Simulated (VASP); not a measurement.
Here is a VASP 6.6.1 calculation.

File INCAR:

```
  PREC = Accurate
  ENCUT = 500
  EDIFF = 1E-6
  ISMEAR = 0
  SIGMA = 0.02
  LREAL = False
  LASPH = True
  NELM = 120
  ALGO = Normal
  ISIF = 2
  LWAVE = False
  LCHARG = False
  GGA = CA
  NBANDS = 26
  GGA_COMPAT = False
```

The input KPOINTS:

```
regular mesh
0
Gamma
  9 9 4
```

File POSCAR:

```
CdS
1.0
    4.0740046346      0.0000000000      0.0000000000
   -2.0370023173      3.5281915087      0.0000000000
    0.0000000000      0.0000000000      6.6382317950
Cd S
2 2
Direct
    0.3333333333      0.6666666667      0.0004501212
    0.6666666667      0.3333333333      0.5004501212
    0.3333333333      0.6666666667      0.3765498788
    0.6666666667      0.3333333333      0.8765498788
```

Potentials or basis: VASP PAW LDA potentials, release 64 (Cd, S).

Command:

```sh
$ cat potpaw_LDA.64/Cd/POTCAR potpaw_LDA.64/S/POTCAR > POTCAR
$ mpirun -np 1 vasp_std > vasp.out
```

(1) What does it give for the band gap on the k mesh?

(2) What does it give for the pressure?

Answers

(1) 1.06 eV.

(2) 0.5 GPa.

Run time: the LDA single point behind this (4 atoms in its input) needed 91 s of wall time on one MPI rank of Intel Xeon 8481C. The host was shared with other jobs, which can slow a run.
